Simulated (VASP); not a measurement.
# BN2: single point with PBE

BN2:

```
B N
1.0
     0.00000    2.07038    2.07038
     2.07038    0.00000    2.07038
     2.07038    2.07038    0.00000
B N
1 2
Direct
  0.00000 0.00000 0.00000
  0.25000 0.25000 0.25000
  0.75000 0.75000 0.75000
```

- Program: VASP 6.6.1
- Task: single point
- Functional: PBE
- Potentials or basis: VASP PAW PBE potentials, release 64 (B, N)
- Cutoff: 520 eV
- k mesh: 14 × 14 × 14
- Occupations: fermi-dirac, width 0.1 eV
- Spin: no spin polarisation
- Dipole correction: no
- k mesh for the DOS: 21 × 21 × 21
- Occupations for the DOS: tetrahedron
- Further INCAR settings: ALGO = Normal; EDIFF = 1e-06

```
Valence electrons inside the program's atomic spheres : B 1.66; N 3.64
```

Levels at points of the mesh, in eV from the Fermi level:
```tsv
k point	band 5	band 6	band 7	band 8	band 9	band 10
(0.00, 0.00, 0.00)	-4.93	-1.41	-1.41	-1.41	5.27	5.27
```

Wall time 36 s on 1 thread of Intel Xeon 8481C (shared host), peak memory 0.17 GiB.

Caveat: an odd number of electrons without spin polarisation forces a metal; a magnetic or distorted state may lie lower.
